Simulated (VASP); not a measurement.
A run of VASP 6.6.1:

Contents of INCAR:

```
SYSTEM = TeWSe
PREC = Accurate
ENCUT = 400
EDIFF = 1E-6
ISMEAR = 0
SIGMA = 0.01
LREAL = .FALSE.
LASPH = .TRUE.
NELM = 120
ALGO = Normal
ISIF = 2
LWAVE = .FALSE.
LCHARG = .TRUE.
LDIPOL = .TRUE.
IDIPOL = 3
DIPOL = 0.5 0.5 0.500
GGA = PE
IVDW = 12
LELF = .TRUE.
LVHAR = .TRUE.
LVACPOTAV = .TRUE.
NBANDS = 20
GGA_COMPAT = .FALSE.
NELMDL = -8
```

Contents of KPOINTS:

```
regular mesh
0
G
  12 12 1
  0 0 0
```

File POSCAR:

```
TeWSe
1.0
    3.1740000000      0.0000000000      0.0000000000
   -1.5870000000      2.7487646316      0.0000000000
    0.0000000000      0.0000000000     32.0000000000
W Se Te
1 1 1
Direct
    0.0000000000      0.0000000000      0.5035781723
    0.3333333333      0.6666666667      0.5574922332
    0.6666666667      0.3333333333      0.4391484832
```

Potentials or basis: VASP PAW PBE potentials, release 64 (W_sv, Se, Te).

Launch:

```sh
$ cat potpaw_PBE.64/W_sv/POTCAR potpaw_PBE.64/Se/POTCAR potpaw_PBE.64/Te/POTCAR > POTCAR
$ mpirun -np 1 vasp_std > vasp.out
```

Hardware: 1 thread of Intel Xeon 8481C, with other jobs on the host.

**Question.** Estimate the wall time of this run.

**Answer.** Wall time 110 s on 1 thread of Intel Xeon 8481C, with other jobs on the host, peak memory 0.38 GiB. Counts: scf iterations 27, k points 19.
